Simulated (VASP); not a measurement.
# Al3FeCo2 (P-3m1) in VASP: further runs

Runs on Al3FeCo2. Level: PBE. Tasks: relaxation of shape and atoms at fixed volume.

Program: VASP 6.6.1. These are calculated values, not measurements. Logs are shortened: lines on timing, memory, paths and dates and some standing lists are left out, and cuts for length are marked.

## (1) The cell of the first run

Symmetry: P-3m1, No. 164, trigonal system. The conventional cell has a = 3.957 Å, b = 3.957 Å, c = 4.843 Å, α = 90.00°, β = 90.00°, γ = 120.00°. Al (site symmetry -3m) has 6 Co at 2.42 Å and 2 Fe at 2.42 Å and 6 Al at 2.80 Å within 3.2 Å. Al (site symmetry 3m) has 5 Co at 2.42 to 2.43 Å and 3 Fe at 2.42 Å and 6 Al at 2.79 to 2.80 Å within 3.2 Å. Within 3.2 Å of Fe (site symmetry -3m) lie 8 Al at 2.42 Å and 6 Co at 2.80 Å. Co (site symmetry 3m) has 8 Al at 2.42 to 2.43 Å and 3 Co at 2.79 Å and 3 Fe at 2.80 Å within 3.2 Å.

## (2) Relaxation of shape and atoms at fixed volume, PBE (10.94 Å³/atom)

File INCAR:

```
  ALGO = Fast
  EDIFF = 1E-6
  EDIFFG = -0.01
  ENCUT = 600
  GGA = PE
  IBRION = 2
  ISIF = 4
  ISMEAR = 0
  LASPH = T
  LCHARG = F
  LREAL = F
  LWAVE = F
  NELM = 100
  NSW = 50
  PREC = Accurate
  SIGMA = 0.1
```

File KPOINTS:

```
k-points
0
Gamma
  12 12 8
```

File POSCAR:

```
Al3FeCo2
1.0
    3.9566519156      0.0000000000      0.0000000000
   -1.9783259578      3.4265610729      0.0000000000
    0.0000000000      0.0000000000      4.8430462541
Al Fe Co
3 1 2
Direct
    0.0000000000      0.0000000000      0.0000000000
    0.6666666667      0.3333333333      0.3343567781
    0.3333333333      0.6666666667      0.6656432219
    0.0000000000      0.0000000000      0.5000000000
    0.3333333333      0.6666666667      0.1654328475
    0.6666666667      0.3333333333      0.8345671525
```

Potentials or basis: VASP PAW PBE potentials, release 64 (Al, Fe, Co).

Started as:

```sh
$ cat potpaw_PBE.64/Al/POTCAR potpaw_PBE.64/Fe/POTCAR potpaw_PBE.64/Co/POTCAR > POTCAR
$ mpirun -np 1 vasp_std > vasp.out
```

OUTCAR:

```text
EDIFF = 1E-6
   EDIFFG = -0.01
   ENCUT = 600
   GGA = PE
   IBRION = 2
   ISIF = 4
   ISMEAR = 0
   LASPH = T
   LREAL = F
   NELM = 100
   NSW = 50
   PREC = Accurate

 ion  position               nearest neighbor table
   1  0.000  0.000  0.000-   5 2.42   6 2.42   6 2.42   5 2.42   6 2.42   5 2.42   4 2.42   4 2.42
                             2 2.80   3 2.80   3 2.80   2 2.80   2 2.80   3 2.80
   2  0.667  0.333  0.334-   6 2.42   4 2.42   4 2.42   4 2.42   6 2.42   5 2.43   5 2.43   5 2.43
                             3 2.79   3 2.79   3 2.79   1 2.80   1 2.80   1 2.80
   3  0.333  0.667  0.666-   5 2.42   4 2.42   4 2.42   4 2.42   5 2.42   6 2.43   6 2.43   6 2.43
                             2 2.79   2 2.79   2 2.79   1 2.80   1 2.80   1 2.80
   4  0.000  0.000  0.500-   2 2.42   3 2.42   2 2.42   3 2.42   2 2.42   3 2.42   1 2.42   1 2.42
                             6 2.80   5 2.80   6 2.80   5 2.80   5 2.80   6 2.80
   5  0.333  0.667  0.165-   3 2.42   1 2.42   1 2.42   1 2.42   3 2.42   2 2.43   2 2.43   2 2.43
                             6 2.79   6 2.79   6 2.79   4 2.80   4 2.80   4 2.80
   6  0.667  0.333  0.835-   2 2.42   1 2.42   1 2.42   1 2.42   2 2.42   3 2.43   3 2.43   3 2.43
                             5 2.79   5 2.79   5 2.79   4 2.80   4 2.80   4 2.80

  LATTYP: Found a hexagonal cell.
 ALAT       =     3.9566519156
 C/A-ratio  =     1.2240263630

  Lattice vectors:

 A1 = (   3.9566519156,   0.0000000000,   0.0000000000)
 A2 = (  -1.9783259578,   3.4265610729,   0.0000000000)
 A3 = (   0.0000000000,   0.0000000000,   4.8430462541)

Analysis of symmetry for initial positions (statically):
=====================================================================
 Subroutine PRICEL returns:
 Original cell was already a primitive cell.

 Routine SETGRP: Setting up the symmetry group for a
 hexagonal supercell.

 Subroutine GETGRP returns: Found 12 space group operations
 (whereof 12 operations were pure point group operations)
 out of a pool of 24 trial point group operations.

The static configuration has the point symmetry D_3d.

Analysis of symmetry for dynamics (positions and initial velocities):
=====================================================================
 Subroutine PRICEL returns:
 Original cell was already a primitive cell.

 Routine SETGRP: Setting up the symmetry group for a
 hexagonal supercell.

 Subroutine GETGRP returns: Found 12 space group operations
 (whereof 12 operations were pure point group operations)
 out of a pool of 24 trial point group operations.

[... 177 lines left out ...]
     0.000000000  0.000000000  4.843046254     0.000000000  0.000000000  0.206481613

 POSITION                                       TOTAL-FORCE (eV/Angst)
 -----------------------------------------------------------------------------------
      0.00000      0.00000      0.00000        -0.000000      0.000000      0.000000
      1.97833      1.14219      1.61931         0.000000      0.000000     -0.005947
     -0.00000      2.28437      3.22374         0.000000      0.000000      0.005947
      0.00000      0.00000      2.42152        -0.000000      0.000000      0.000000
     -0.00000      2.28437      0.80120        -0.000000     -0.000000     -0.021169
      1.97833      1.14219      4.04185         0.000000      0.000000      0.021169
 -----------------------------------------------------------------------------------
    total drift:                               -0.000000      0.000000     -0.000000

  FREE ENERGIE OF THE ION-ELECTRON SYSTEM (eV)
  ---------------------------------------------------
  free  energy   TOTEN  =       -36.5727296996 eV

  energy  without entropy=      -36.5615148738  energy(sigma->0) =      -36.56712229

--------------------------------------- Ionic step        2  -------------------------------------------

 number of electron      34.9999997 magnetization

 Free energy of the ion-electron system (eV)
  ---------------------------------------------------
  ext. energy  EPLUGINS =         0.00000000
  ---------------------------------------------------
  free energy    TOTEN  =       -36.57275437 eV

  energy without entropy =      -36.56155687  energy(sigma->0) =      -36.56715562

 E-fermi :  10.2301     XC(G=0): -12.5382

 val. band max:       10.2240603602   @ k =   0.0833  -0.0000   0.2500
 cond. band min:      10.2303957448   @ k =   0.1667   0.1667   0.2500
 fundamental gap:      0.0063353846
 Fermi energy:        10.2301306573

 k-point     1 :       0.0000    0.0000    0.0000
  band No.  band energies     occupation
      1      -0.7377      2.00000
      2       4.7215      2.00000
      3       4.7279      2.00000
      4       7.1017      2.00000
      5       7.1017      2.00000
      6       7.2523      2.00000
[... 565 lines left out ...]
     20      11.8100      0.00000
     21      14.0529      0.00000

 [... further k-points ...]

------------------------ aborting loop because EDIFF is reached ----------------------------------------

  FORCE on cell =-STRESS in cart. coord.  units (eV):
  Direction    XX          YY          ZZ          XY          YZ          ZX
  --------------------------------------------------------------------------------------
  -------------------------------------------------------------------------------------
  Total        5.1285756      5.1285756      5.1306204      0.0000000      0.0000000      0.0000000
  in kB      125.1418022    125.1418022    125.1916978      0.0000000      0.0000000      0.0000000
  external PRESSURE =     125.1584341 kB  Pullay stress =       0.0000000 kB

 VOLUME and BASIS-vectors are now :
 -----------------------------------------------------------------------------
  energy-cutoff  :      600.00
  volume of cell :       65.66
      direct lattice vectors                 reciprocal lattice vectors
     3.956621470  0.000000000  0.000000000     0.252740882  0.145920016  0.000000000
    -1.978310735  3.426534706  0.000000000     0.000000000  0.291840032  0.000000000
    -0.000000000  0.000000000  4.843120787     0.000000000  0.000000000  0.206478435

 POSITION                                       TOTAL-FORCE (eV/Angst)
 -----------------------------------------------------------------------------------
      3.95662      0.00000      0.00000        -0.000000      0.000000      0.000000
      1.97831      1.14218      1.61904        -0.000000     -0.000000      0.003584
     -0.00000      2.28436      3.22408         0.000000      0.000000     -0.003584
      3.95662      0.00000      2.42156         0.000000      0.000000      0.000000
     -0.00000      2.28436      0.80019         0.000000     -0.000000     -0.000256
      1.97831      1.14218      4.04293        -0.000000      0.000000      0.000256
 -----------------------------------------------------------------------------------
    total drift:                                0.000000      0.000000      0.000000

  FREE ENERGIE OF THE ION-ELECTRON SYSTEM (eV)
  ---------------------------------------------------
  free  energy   TOTEN  =       -36.5727543656 eV

  energy  without entropy=      -36.5615568733  energy(sigma->0) =      -36.56715562

 reached required accuracy - stopping structural energy minimisation
```

Wall time 9.5 min (1 thread of Intel Xeon 8259CL, shared host); peak memory 0.39 GiB.

What came out:

```yaml
Free_energy: -36.5728 eV
Energy_gained_by_relaxing: 0.0 meV/atom
Ionic_steps: 2
Pressure_after_relaxing: 12.5 GPa
Largest_force_after_relaxing: 0.004 eV/Å
Band_gap_on_the_k_mesh: zero (an odd number of electrons rules out a gap without spin polarisation)
```

Forces in eV/Å, atoms in the order of the input:
```
Al   0.000  0.000  0.000
Al   0.000  0.000  0.004
Al   0.000  0.000 -0.004
Fe   0.000  0.000  0.000
Co   0.000  0.000  0.000
Co   0.000  0.000  0.000
```

Final structure:
```
CELL_PARAMETERS angstrom
3.95662 0.00000 0.00000
-1.97831 3.42653 0.00000
0.00000 0.00000 4.84312
ATOMIC_POSITIONS crystal
Al 0.00000 0.00000 0.00000
Al 0.66667 0.33333 0.33430
Al 0.33333 0.66667 0.66570
Fe 0.00000 0.00000 0.50000
Co 0.33333 0.66667 0.16522
Co 0.66667 0.33333 0.83478
```

Levels at points of the mesh, in eV from the Fermi level:
| k point | band 16 | band 17 | band 18 | band 19 | band 20 | band 21 |
| --- | --- | --- | --- | --- | --- | --- |
| (0.00, 0.00, 0.00) | -0.23 | -0.23 | -0.17 | 3.32 | 3.32 | 3.56 |
| (0.50, 0.00, 0.00) | -0.88 | -0.68 | -0.52 | 0.46 | 1.67 | 2.06 |
| (0.00, 0.00, 0.50) | 0.48 | 0.48 | 2.92 | 2.92 | 2.93 | 4.34 |
| (0.50, 0.00, 0.50) | -0.71 | -0.55 | -0.12 | 0.93 | 1.77 | 2.13 |

Caveat: the run has no spin polarisation. Spin polarisation is off, so any magnetic state and its effect on volume and gap are missing.

## (3) Relaxation of shape and atoms at fixed volume, PBE (11.29 Å³/atom)

This run uses another cell than the first one, of 11.29 Å³/atom.

File INCAR:

```
PREC     = Accurate       # precision mode
ENCUT    = 600            # plane-wave cutoff, eV
EDIFF    = 1E-7           # SCF threshold, eV
ISMEAR   = 0              # smearing method
SIGMA    = 0.1            # smearing width, eV
LREAL    = F              # projectors in reciprocal space
LASPH    = T              # aspherical terms in the spheres
NELM     = 100            # most SCF steps
ALGO     = Fast           # electronic algorithm
ISIF     = 4              # what is computed and relaxed
LWAVE    = F              # write WAVECAR
LCHARG   = F              # write CHGCAR
GGA      = PE             # functional
IBRION   = 2              # ionic algorithm
NSW      = 50             # ionic steps
EDIFFG   = -0.01          # ionic threshold
```

File KPOINTS:

```
Automatic mesh
0
Gamma
  12 12 8
```

POSCAR: that of step 2 with these lines changed.

```diff
@@ -2,5 +2,5 @@
 1.0
-    3.9566519156      0.0000000000      0.0000000000
-   -1.9783259578      3.4265610729      0.0000000000
-    0.0000000000      0.0000000000      4.8430462541
+    3.9983039440      0.0000000000      0.0000000000
+   -1.9991519720      3.4626327876      0.0000000000
+    0.0000000000      0.0000000000      4.8940294349
 Al Fe Co
```

Potentials or basis: VASP PAW PBE potentials, release 64 (Al, Fe, Co).

Started as:

```sh
$ cat potpaw_PBE.64/Al/POTCAR potpaw_PBE.64/Fe/POTCAR potpaw_PBE.64/Co/POTCAR > POTCAR
$ mpirun -np 1 vasp_std > vasp.out
```

OUTCAR:

```text
PREC = Accurate
   ENCUT = 600
   EDIFF = 1E-7
   ISMEAR = 0
   LREAL = F
   LASPH = T
   NELM = 100
   ISIF = 4
   GGA = PE
   IBRION = 2
   NSW = 50
   EDIFFG = -0.01

 ion  position               nearest neighbor table
   1  0.000  0.000  0.000-   5 2.45   6 2.45   6 2.45   5 2.45   6 2.45   5 2.45   4 2.45   4 2.45
                             2 2.83   3 2.83   3 2.83   2 2.83   2 2.83   3 2.83
   2  0.667  0.333  0.334-   6 2.45   4 2.45   4 2.45   4 2.45   6 2.45   5 2.45   5 2.45   5 2.45
                             3 2.82   3 2.82   3 2.82   1 2.83   1 2.83   1 2.83
   3  0.333  0.667  0.666-   5 2.45   4 2.45   4 2.45   4 2.45   5 2.45   6 2.45   6 2.45   6 2.45
                             2 2.82   2 2.82   2 2.82   1 2.83   1 2.83   1 2.83
   4  0.000  0.000  0.500-   2 2.45   3 2.45   2 2.45   3 2.45   2 2.45   3 2.45   1 2.45   1 2.45
                             6 2.83   5 2.83   6 2.83   5 2.83   5 2.83   6 2.83
   5  0.333  0.667  0.165-   3 2.45   1 2.45   1 2.45   1 2.45   3 2.45   2 2.45   2 2.45   2 2.45
                             6 2.82   6 2.82   6 2.82   4 2.83   4 2.83   4 2.83
   6  0.667  0.333  0.835-   2 2.45   1 2.45   1 2.45   1 2.45   2 2.45   3 2.45   3 2.45   3 2.45
                             5 2.82   5 2.82   5 2.82   4 2.83   4 2.83   4 2.83

  LATTYP: Found a hexagonal cell.
 ALAT       =     3.9983039440
 C/A-ratio  =     1.2240263630

  Lattice vectors:

 A1 = (   3.9983039440,   0.0000000000,   0.0000000000)
 A2 = (  -1.9991519720,   3.4626327876,   0.0000000000)
 A3 = (   0.0000000000,   0.0000000000,   4.8940294349)

Analysis of symmetry for initial positions (statically):
=====================================================================
 Subroutine PRICEL returns:
 Original cell was already a primitive cell.

 Routine SETGRP: Setting up the symmetry group for a
 hexagonal supercell.

 Subroutine GETGRP returns: Found 12 space group operations
 (whereof 12 operations were pure point group operations)
 out of a pool of 24 trial point group operations.

[... 202 lines left out ...]
    total drift:                               -0.000000      0.000000     -0.000000

  FREE ENERGIE OF THE ION-ELECTRON SYSTEM (eV)
  ---------------------------------------------------
  free  energy   TOTEN  =       -36.6919550378 eV

  energy  without entropy=      -36.6803078797  energy(sigma->0) =      -36.68613146

--------------------------------------- Ionic step        2  -------------------------------------------

 number of electron      34.9999992 magnetization

 Free energy of the ion-electron system (eV)
  ---------------------------------------------------
  ext. energy  EPLUGINS =         0.00000000
  ---------------------------------------------------
  free energy    TOTEN  =       -36.69196236 eV

  energy without entropy =      -36.68032514  energy(sigma->0) =      -36.68614375

 E-fermi :   9.8374     XC(G=0): -12.3840

 val. band max:        9.8365034801   @ k =   0.1667   0.1667   0.2500
 cond. band min:       9.8417870903   @ k =   0.2500   0.2500   0.5000
 fundamental gap:      0.0052836102
 Fermi energy:         9.8374421122

 k-point     1 :       0.0000    0.0000    0.0000
  band No.  band energies     occupation
      1      -0.9388      2.00000
      2       4.4327      2.00000
      3       4.4407      2.00000
      4       6.8197      2.00000
      5       6.8197      2.00000
      6       6.9618      2.00000
[... 565 lines left out ...]
     20      11.3431      0.00000
     21      13.5275      0.00000

 [... further k-points ...]

------------------------ aborting loop because EDIFF is reached ----------------------------------------

  FORCE on cell =-STRESS in cart. coord.  units (eV):
  Direction    XX          YY          ZZ          XY          YZ          ZX
  --------------------------------------------------------------------------------------
  -------------------------------------------------------------------------------------
  Total        2.4257056      2.4257056      2.4264766      0.0000000      0.0000000      0.0000000
  in kB       57.3587723     57.3587723     57.3770050      0.0000000      0.0000000      0.0000000
  external PRESSURE =      57.3648499 kB  Pullay stress =       0.0000000 kB

 VOLUME and BASIS-vectors are now :
 -----------------------------------------------------------------------------
  energy-cutoff  :      600.00
  volume of cell :       67.76
      direct lattice vectors                 reciprocal lattice vectors
     3.998302373  0.000000000  0.000000000     0.250106147  0.144398851  0.000000000
    -1.999151186  3.462631427 -0.000000000     0.000000000  0.288797702  0.000000000
     0.000000000  0.000000000  4.894033282     0.000000000  0.000000000  0.204330445

 POSITION                                       TOTAL-FORCE (eV/Angst)
 -----------------------------------------------------------------------------------
      0.00000      0.00000      0.00000         0.000000      0.000000      0.000000
      1.99915      1.15421      1.63623         0.000000     -0.000000      0.001663
     -0.00000      2.30842      3.25780        -0.000000      0.000000     -0.001663
      0.00000      0.00000      2.44702         0.000000      0.000000      0.000000
     -0.00000      2.30842      0.80910        -0.000000     -0.000000     -0.001641
      1.99915      1.15421      4.08493        -0.000000      0.000000      0.001641
 -----------------------------------------------------------------------------------
    total drift:                               -0.000000      0.000000      0.000000

  FREE ENERGIE OF THE ION-ELECTRON SYSTEM (eV)
  ---------------------------------------------------
  free  energy   TOTEN  =       -36.6919623570 eV

  energy  without entropy=      -36.6803251390  energy(sigma->0) =      -36.68614375

 reached required accuracy - stopping structural energy minimisation
```

OSZICAR:

```text
N       E                     dE             d eps       ncg     rms          rms(c)
DAV:   1     0.229926807228E+03    0.22993E+03   -0.15906E+04  5502   0.200E+03
DAV:   2    -0.235845542806E+02   -0.25351E+03   -0.24705E+03  5502   0.395E+02
DAV:   3    -0.411339123931E+02   -0.17549E+02   -0.16651E+02  7057   0.120E+02
[... 22 lines left out ...]
RMM:   2    -0.366919709109E+02   -0.91542E-05   -0.37165E-05  5619   0.741E-02    0.352E-02
RMM:   3    -0.366919622337E+02    0.86772E-05   -0.16775E-05  5504   0.587E-02    0.435E-03
RMM:   4    -0.366919623728E+02   -0.13918E-06   -0.55436E-06  5915   0.190E-02    0.289E-03
RMM:   5    -0.366919623746E+02   -0.17280E-08   -0.11891E-06  5353   0.151E-02    0.182E-03
RMM:   6    -0.366919623570E+02    0.17545E-07   -0.33533E-07  3629   0.781E-03
   2 F= -.36691962E+02 E0= -.36686144E+02  d E =-.731927E-05
```

CONTCAR:

```text
Al3FeCo2
   1.00000000000000
     3.9983023725871578    0.0000000000000000    0.0000000000000000
    -1.9991511862935789    3.4626314267183003   -0.0000000000000000
     0.0000000000000000    0.0000000000000000    4.8940332818012999
  Al              Fe              Co
     3     1     2
Direct
     0.0000000000000000    0.0000000000000000    0.0000000000000000
     0.6666666667000030    0.3333333332999970    0.3343315185782919
     0.3333333332999970    0.6666666667000030    0.6656684814217081
     0.0000000000000000    0.0000000000000000    0.5000000000000000
     0.3333333332999970    0.6666666667000030    0.1653234789144220
     0.6666666667000030    0.3333333332999970    0.8346765210855780

  0.00000000E+00  0.00000000E+00  0.00000000E+00
  0.00000000E+00  0.00000000E+00  0.00000000E+00
  0.00000000E+00  0.00000000E+00  0.00000000E+00
  0.00000000E+00  0.00000000E+00  0.00000000E+00
  0.00000000E+00  0.00000000E+00  0.00000000E+00
  0.00000000E+00  0.00000000E+00  0.00000000E+00
```

Run time: 12 min. Hardware: 1 thread of Intel Xeon 8259CL, shared host; peak memory 0.4 GiB.

Results:

* Free energy: -36.6920 eV
* Energy gained by relaxing: 0.0 meV/atom
* Ionic steps: 2
* Pressure after relaxing: 5.7 GPa
* Band gap on the k mesh: zero (an odd number of electrons rules out a gap without spin polarisation)

Final structure:
```
Al Fe Co
1.0
     3.99830    0.00000    0.00000
    -1.99915    3.46263    0.00000
     0.00000    0.00000    4.89403
Al Fe Co
3 1 2
Direct
  0.00000 0.00000 0.00000
  0.66667 0.33333 0.33433
  0.33333 0.66667 0.66567
  0.00000 0.00000 0.50000
  0.33333 0.66667 0.16532
  0.66667 0.33333 0.83468
```

Caveat: the run has no spin polarisation.
